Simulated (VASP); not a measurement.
# MoS2 in VASP: single point with PBE

Aim: the single point of MoS2 with PBE.

Everything below comes from runs of VASP 6.6.1. Logs are shortened: lines on timing, memory, paths and dates and some standing lists are left out, and cuts for length are marked.

**1. The cell of the first run**

The typed cell holds 180 atoms: a = 15.612 Å, b = 16.224 Å, c = 12.083 Å, α = 90.00°, β = 90.00°, γ = 90.00°.

**2. Single point, PBE**

The input, INCAR:

```
ALGO     = Normal         # electronic algorithm
EDIFF    = 1E-6           # SCF threshold, eV
ENCUT    = 500            # plane-wave cutoff, eV
GGA      = PE             # functional
GGA_COMPAT= F            
ISIF     = 2              # what is computed and relaxed
ISMEAR   = -1             # smearing method
LASPH    = T              # aspherical terms in the spheres
LCHARG   = F              # write CHGCAR
LREAL    = Auto         
LWAVE    = F              # write WAVECAR
NBANDS   = 876            # bands
NCORE    = 2            
NELM     = 120            # most SCF steps
PREC     = Accurate       # precision mode
SIGMA    = 0.01           # smearing width, eV
```

The input, KPOINTS:

```
k-points
0
Gamma
  1 1 1
```

The input, POSCAR:

```
MoS2
1.0
   15.6116446604      0.0000001412      0.0000000000
   -0.0000001467     16.2240970449      0.0000000000
    0.0000000000      0.0000000000     12.0827026882
Mo S
60 120
Direct
   -0.0000864033      0.2225185968      0.2500006599
    0.0999139937      0.0558512938      0.2499741507
    0.0000857447      0.1114856470      0.7499860913
    0.1000788561      0.2781527194      0.7500022857
   -0.0001020205      0.5558536222      0.2500124787
    0.0999041394      0.3891869601      0.2500071830
[... 172 lines left out ...]
    0.7999011310      0.7780599829      0.1198125241
    0.8999063497      0.9447324108      0.1198006686
```

Potentials or basis: VASP PAW PBE potentials, release 64 (Mo_sv, S).

On the command line:

```bash
$ cat potpaw_PBE.64/Mo_sv/POTCAR potpaw_PBE.64/S/POTCAR > POTCAR
$ mpirun -np 4 vasp_gam > vasp.out
```

OUTCAR:

```text
EDIFF = 1E-6
   ENCUT = 500
   GGA = PE
   ISIF = 2
   ISMEAR = -1
   LASPH = T
   LREAL = Auto
   NELM = 120
   PREC = Accurate

 ion  position               nearest neighbor table
   1  1.000  0.223  0.250- 164 2.39  68 2.39  64 2.39 160 2.39  63 2.39  67 2.39   6 3.12  49 3.12
                            13 3.12   2 3.12  50 3.12  54 3.12
   2  0.100  0.056  0.250-  67 2.39  63 2.39  87 2.39  91 2.39  80 2.39  84 2.39  21 3.12  50 3.12
                            14 3.12   1 3.12  13 3.12   9 3.12
   3  0.000  0.111  0.750-  66 2.39 158 2.39 162 2.39  62 2.39  61 2.39  65 2.39   4 3.12  60 3.12
                            12 3.12  51 3.12  15 3.12  52 3.12
   4  0.100  0.278  0.750-  61 2.39  89 2.39  65 2.39  85 2.39  70 2.39  74 2.39   3 3.12  19 3.12
                            16 3.12  52 3.12  15 3.12   7 3.12
   5  1.000  0.556  0.250-  72 2.39 172 2.39 168 2.39  76 2.39  75 2.39  71 2.39  58 3.12  54 3.12
                            53 3.12  10 3.12  17 3.12   6 3.12
   6  0.100  0.389  0.250-  95 2.39  75 2.39  99 2.39  71 2.39  64 2.39  68 2.39   1 3.12  54 3.12
                            17 3.12  18 3.12   5 3.12  13 3.12
   7  0.000  0.445  0.750- 166 2.39  74 2.39  70 2.39 170 2.39  69 2.39  73 2.39  52 3.12  19 3.12
                            56 3.12  55 3.12   8 3.12   4 3.12
   8  0.100  0.611  0.750-  97 2.39  93 2.39  69 2.39  73 2.39  82 2.39  78 2.39  11 3.12  19 3.12
                            20 3.12  56 3.12   7 3.12  23 3.12
   9  1.000  0.889  0.250- 180 2.39 176 2.39  80 2.39  84 2.39  79 2.39  83 2.39  10 3.12  50 3.12
                            57 3.12  21 3.12   2 3.12  58 3.12
  10  0.100  0.723  0.250-  79 2.39 103 2.39  83 2.39 107 2.39  76 2.39  72 2.39   9 3.12  17 3.12
                             5 3.12  58 3.12  22 3.12  21 3.12
  11  0.000  0.778  0.750-  82 2.39 178 2.39  78 2.39 174 2.39  81 2.39  77 2.39   8 3.12  60 3.12
                            23 3.12  59 3.12  12 3.12  56 3.12
  12  0.100  0.945  0.750- 105 2.39  81 2.39  77 2.39 101 2.39  66 2.39  62 2.39  23 3.12  15 3.12
                             3 3.12  24 3.12  60 3.12  11 3.12
  13  0.200  0.223  0.250-  92 2.39  88 2.39  68 2.39  64 2.39  87 2.39  91 2.39  18 3.12   1 3.12
                            25 3.12   2 3.12  14 3.12   6 3.12
  14  0.300  0.056  0.250-  87 2.39 115 2.39 111 2.39  91 2.39 104 2.39 108 2.39  33 3.12   2 3.12
                            25 3.12  26 3.12  21 3.12  13 3.12
  15  0.200  0.111  0.750-  90 2.39  66 2.39  86 2.39  62 2.39  85 2.39  89 2.39  16 3.12  24 3.12
                            27 3.12  12 3.12   3 3.12   4 3.12
  16  0.300  0.278  0.750-  89 2.39  85 2.39 109 2.39 113 2.39  94 2.39  98 2.39  15 3.12  28 3.12
                            31 3.12   4 3.12  27 3.12  19 3.12
  17  0.200  0.556  0.250-  96 2.39  76 2.39  72 2.39 100 2.39  99 2.39  95 2.39  10 3.12   6 3.12
                            22 3.12  29 3.12   5 3.12  18 3.12
  18  0.300  0.389  0.250- 119 2.39 123 2.39  95 2.39  99 2.39  88 2.39  92 2.39  13 3.12  29 3.12
                            30 3.12   6 3.12  25 3.12  17 3.12
  19  0.200  0.445  0.750-  98 2.39  94 2.39  70 2.39  74 2.39  97 2.39  93 2.39   4 3.12  31 3.12
                             8 3.12   7 3.12  16 3.12  20 3.12
  20  0.300  0.611  0.750- 121 2.39 117 2.39  93 2.39  97 2.39 106 2.39 102 2.39  23 3.12  31 3.12
                            32 3.12   8 3.12  19 3.12  35 3.12
  21  0.200  0.889  0.250-  80 2.39 104 2.39  84 2.39 108 2.39 107 2.39 103 2.39  22 3.12   2 3.12
                             9 3.12  33 3.12  14 3.12  10 3.12
[... 196 lines left out ...]
 179  0.800  0.778  0.120-  58 2.39  46 2.39  57 2.39
 180  0.900  0.945  0.120-   9 2.39  57 2.39  50 2.39

  LATTYP: Found a simple orthorhombic cell.
 ALAT       =    12.0827026882
 B/A-ratio  =     1.2920656134
 C/A-ratio  =     1.3427539735

  Lattice vectors:

 A1 = (   0.0000000000,   0.0000000000,  12.0827026882)
 A2 = (  15.6116446604,   0.0000001412,   0.0000000000)
 A3 = (  -0.0000001467,  16.2240970449,   0.0000000000)

Analysis of symmetry for initial positions (statically):
=====================================================================
 Subroutine PRICEL returns:
 Original cell was already a primitive cell.

 Routine SETGRP: Setting up the symmetry group for a
 simple orthorhombic supercell.

 Subroutine GETGRP returns: Found  1 space group operations
 (whereof  1 operations were pure point group operations)
 out of a pool of  8 trial point group operations.

The static configuration has the point symmetry C_1 .

Analysis of symmetry for dynamics (positions and initial velocities):
=====================================================================
 Subroutine PRICEL returns:
 Original cell was already a primitive cell.

 Routine SETGRP: Setting up the symmetry group for a
 simple orthorhombic supercell.

 Subroutine GETGRP returns: Found  1 space group operations
 (whereof  1 operations were pure point group operations)
 out of a pool of  8 trial point group operations.

The dynamic configuration has the point symmetry C_1 .

 Subroutine INISYM returns: Found  1 space group operations
 (whereof  1 operations are pure point group operations),
 and found     1 'primitive' translations

----------------------------------------------------------------------------------------

                                     Primitive cell

  volume of cell :    3060.3654

  direct lattice vectors                    reciprocal lattice vectors
    15.611644660  0.000000141  0.000000000     0.064054750  0.000000001  0.000000000
    -0.000000147 16.224097045  0.000000000    -0.000000001  0.061636712  0.000000000
     0.000000000  0.000000000 12.082702688     0.000000000  0.000000000  0.082762940

  length of vectors
    15.611644660 16.224097045 12.082702688     0.064054750  0.061636712  0.082762940

  position of ions in fractional coordinates (direct lattice)
     0.999913597  0.222518597  0.250000660
     0.099913994  0.055851294  0.249974151
     0.000085745  0.111485647  0.749986091
     0.100078856  0.278152719  0.750002286
     0.999897979  0.555853622  0.250012479
     0.099904139  0.389186960  0.250007183
[... 102 lines left out ...]
     0.400082052  0.222616634  0.619811373
     0.500088926  0.055954991  0.619796663
   k-points           NKPTS =      1   k-points in BZ     NKDIM =      1   number of bands    NBANDS=    876
   number of dos      NEDOS =    301   number of ions     NIONS =    180
   total plane-waves  NPLWV = ******
   dimension x,y,z NGX =   120 NGY =  120 NGZ =   90
   dimension x,y,z NGXF=   240 NGYF=  240 NGZF=  180
   ions per type =              60 120
   NGX,Y,Z   is equivalent  to a cutoff of  12.78, 12.30, 12.38 a.u.
   NGXF,Y,Z  is equivalent  to a cutoff of  25.56, 24.59, 24.77 a.u.
 SYSTEM =  unknown system
   PREC   = accura    normal or accurate (medium, high low for compatibility)
   ISTART =      0    job   : 0-new  1-cont  2-samecut
   ICHARG =      2    charge: 1-file 2-atom 10-const
   ISPIN  =      1    spin polarized calculation?
   LNONCOLLINEAR =      F non collinear calculations
   LSORBIT =      F    spin-orbit coupling
   LASPH  =      T    aspherical Exc in radial PAW
   ENCUT  =  500.0 eV  36.75 Ry    6.06 a.u.  28.46 29.58 22.03*2*pi/ulx,y,z
   NELM   =    120;   NELMIN=  2; NELMDL= -5     # of ELM steps
   EDIFF  = 0.1E-05   stopping-criterion for ELM
   LREAL  =      T    real-space projection
   EDIFFG = 0.1E-04   stopping-criterion for IOM
   NSW    =      0    number of steps for IOM
   IBRION =     -1    ionic relax: 0-MD 1-quasi-New 2-CG
   NFREE  =      0    steps in history (QN), initial steepest desc. (CG)
   ISIF   =      2    stress and relaxation
   ISYM   =      2    0-nonsym 1-usesym 2-fastsym
   POTIM  = 0.5000    time-step for ionic-motion
   TEBEG  =    0.0;   TEEND  =   0.0 temperature during run
   PSTRESS=    0.0 pullay stress
   NELECT =    1560.0000    total number of electrons
   NUPDOWN=      -1.0000    fix difference up-down
   EMIN   =  10.00;   EMAX   =-10.00  energy-range for DOS
   EFERMI =   0.00;   METHOD = LEGACY
   ISMEAR =    -1;   SIGMA  =   0.01  broadening in eV -4-tet -1-fermi 0-gaus
   EFERMI_NEDOS =   21; number of points for ismear=-14 and -15
   IALGO  =     38    algorithm
   IMIX   =      4    mixing-type and parameters
     AMIX     =   0.40;   BMIX     =  1.00
     AMIX_MAG =   1.60;   BMIX_MAG =  1.00
  volume/ion in A,a.u.               =      17.00       114.74
  Fermi-wavevector in a.u.,A,eV,Ry     =   1.307752  2.471292 23.268878  1.710214
  Thomas-Fermi vector in A             =   2.438465
   LORBIT       =      0    0 simple, 1 ext, 2 COOP (PROOUT), +10 PAW based schemes
   GGA     = PE    functional components
   LHFCALC =     F    Hartree Fock is set to
   AEXX    =    0.0000 exact exchange contribution
   IVDW    =     0    specifies the selected vdW correction
   LEPSILON=     F    determine dielectric tensor
   LRPA    =     F    only Hartree local field effects (RPA)
 non-spin polarized calculation
  energy-cutoff  :      500.00
  volume of cell :     3060.37
 maximum number of plane-waves:     38792
 NGX is ok and might be reduce to   120

 number of electron    1560.0000128 magnetization

 Free energy of the ion-electron system (eV)
  ---------------------------------------------------
  ext. energy  EPLUGINS =         0.00000000
  ---------------------------------------------------
  free energy    TOTEN  =     -1303.32543577 eV

  energy without entropy =    -1303.32543577  energy(sigma->0) =    -1303.32543577

 E-fermi :   8.4195     XC(G=0): -11.1110

 val. band max:        8.1308444843   @ k =   0.0000   0.0000   0.0000
 cond. band min:       8.9709899534   @ k =   0.0000   0.0000   0.0000
 fundamental gap:      0.8401454691
 Fermi energy:         8.4194572510

 k-point     1 :       0.0000    0.0000    0.0000
  band No.  band energies     occupation
      1     -53.3380      2.00000
      2     -53.3380      2.00000
      3     -53.3260      2.00000
      4     -53.3260      2.00000
      5     -53.3260      2.00000
      6     -53.3260      2.00000
[... 784 lines left out ...]
    791       9.4193      0.00000
    792       9.4193      0.00000
 [bands above 792 left out]

------------------------ aborting loop because EDIFF is reached ----------------------------------------

  FORCE on cell =-STRESS in cart. coord.  units (eV):
  Direction    XX          YY          ZZ          XY          YZ          ZX
  --------------------------------------------------------------------------------------
  -------------------------------------------------------------------------------------
  Total      130.5866862    130.7859575    100.1408173      0.0161144      0.0069183     -0.0075248
  in kB       68.3653751     68.4696987     52.4262063      0.0084363      0.0036219     -0.0039394
  external PRESSURE =      63.0870934 kB  Pullay stress =       0.0000000 kB

 VOLUME and BASIS-vectors are now :
 -----------------------------------------------------------------------------
  energy-cutoff  :      500.00
  volume of cell :     3060.37
      direct lattice vectors                 reciprocal lattice vectors
    15.611644660  0.000000141  0.000000000     0.064054750  0.000000001  0.000000000
    -0.000000147 16.224097045  0.000000000    -0.000000001  0.061636712  0.000000000
     0.000000000  0.000000000 12.082702688     0.000000000  0.000000000  0.082762940

 POSITION                                       TOTAL-FORCE (eV/Angst)
 -----------------------------------------------------------------------------------
     15.61030      3.61016      3.02068         0.000728     -0.001153      0.000062
      1.55982      0.90614      3.02036         0.001015     -0.000981      0.000237
      0.00134      1.80875      9.06186        -0.000131     -0.000829      0.000360
      1.56240      4.51278      9.06205         0.000215     -0.001125      0.000104
     15.61005      9.01822      3.02083         0.001475     -0.001510     -0.000199
      1.55967      6.31421      3.02076         0.001261     -0.000783     -0.000133
[... 172 lines left out ...]
     12.48777     12.62332      1.44766         0.000040     -0.000223      0.020023
     14.04902     15.32743      1.44752        -0.000241     -0.000520      0.020242
 -----------------------------------------------------------------------------------
    total drift:                               -0.112291      0.160090     -0.011258

  FREE ENERGIE OF THE ION-ELECTRON SYSTEM (eV)
  ---------------------------------------------------
  free  energy   TOTEN  =     -1303.3254357707 eV

  energy  without entropy=    -1303.3254357707  energy(sigma->0) =    -1303.32543577
```

Wall time 34 min (4 MPI ranks of AMD EPYC 7R43 (Zen 3), shared host); peak memory 0.79 GiB.

What came out:

| Property | Result |
| --- | --- |
| Free energy | -1303.3254 eV |
| Pressure | 6.3 GPa |
| Largest force | 0.021 eV/Å |
| Band gap on the k mesh | 0.84 eV |

Stress tensor (GPa, compression positive):
```
6.84 0.00 0.00
0.00 6.85 0.00
0.00 0.00 5.24
```

Caveat: the k points lie up to 0.52 Å⁻¹ apart.
